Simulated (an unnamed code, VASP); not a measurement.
## One calculation of VN, two programs

```
CELL_PARAMETERS angstrom
0.00000 2.10270 2.10270
2.10270 0.00000 2.10270
2.10270 2.10270 0.00000
ATOMIC_POSITIONS crystal
V 0.00000 0.00000 0.00000
N 0.50000 0.50000 0.50000
```

Alike in both runs: functional PBE; k mesh 7 × 7 × 7; collinear spin; Hubbard terms V d U = 1.92 eV.

The unnamed code relaxed the structure, and its values are those at the end. VASP's run is a single point on that final structure, the one shown.

|  | VASP | unnamed code |
| --- | --- | --- |
| version | VASP 6.6.1 | unnamed code |
| potentials or method | VASP PAW PBE potentials, release 64 (V_sv, N), cutoff 600 eV | PAW plane waves |
| occupations | fermi-dirac, width 0.1 eV | fermi-dirac |
| valence electrons in the cell | 18 | 18 |

```tsv
	VASP	unnamed code	unnamed code less VASP
gap on the k mesh at the Fermi level (eV)	none	none	-
pressure (GPa)	-2.0	0.0	+2.04
net moment per atom (μB)	0.71	0.84	+0.134
size of the moment on the site where the two differ most (μB)	0.05	0.07	+0.016
```

The net moments are unlike, so the other rows may belong to different states. Site moments also hang on the region over which each program counts them. The programs project onto different local orbitals, so the same U acts differently, and such runs can settle in different states. A gap of «none» marks a metal or a gap that the smearing closes. The unnamed code's warnings: end state compared, filled band counts differ across k points.

The k mesh is coarse, so the values compare programs but aren't converged.

Cost of the runs:

- unnamed code: 21 s of wall time on 1 thread of an Intel Xeon Platinum 8559C (Emerald Rapids), started by `dft run input.yaml --threads 1 --pin off --max-ram 2560MiB --backend cpu --events-out ev --progress --plain --runs-dir out`.

Each time is that of a single run on a shared host, so it is rough. The unnamed code's time covers its whole relaxation, of 9 steps. The unnamed code was a development build.
